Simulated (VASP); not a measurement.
Input of a VASP 6.6.1 run:

INCAR

```
SYSTEM = ZnSe
PREC = Accurate ; ENCUT = 500
EDIFF = 1E-6 ; ISMEAR = 0
SIGMA = 0.02 ; LREAL = .False.
LASPH = .True. ; NELM = 200
ALGO = Normal ; ISIF = 2
LWAVE = .False. ; LCHARG = .False.
MAGMOM = 0 0 0 0 0 0 ; LORBIT = 11
LSORBIT = .True. ; GGA_COMPAT = .False.
LORBMOM = .True. ; GGA = PE
NBANDS = 30
```

The input KPOINTS:

```
Automatic mesh
0
Gamma
  8 8 8
  0 0 0
```

The input POSCAR:

```
ZnSe
1.0
    0.0000000000      2.8203467535      2.8203467535
    2.8203467535      0.0000000000      2.8203467535
    2.8203467535      2.8203467535      0.0000000000
Zn Se
1 1
Direct
    0.0000000000      0.0000000000      0.0000000000
    0.2500000000      0.2500000000      0.2500000000
```

Potentials or basis: VASP PAW PBE potentials, release 64 (Zn, Se).

Run with:

```sh
$ cat potpaw_PBE.64/Zn/POTCAR potpaw_PBE.64/Se/POTCAR > POTCAR
$ mpirun -np 1 vasp_ncl > vasp.out
```

Question: Estimate the pressure.

Answer: 3.3 GPa.

Question: Estimate the net moment.

Answer: 0.00 μB per cell.

Moments on the atoms (μB; x, y, z):
```
Zn  0.00 0.00 0.00
Se  0.00 0.00 0.00
```

Caveat: the cell stands under pressure.

Timing: the PBE single point with spin-orbit coupling behind this (2 atoms in its input) took 3.2 min (wall time) on one MPI rank of Intel Xeon 8481C. The host was shared, so the time is rough.
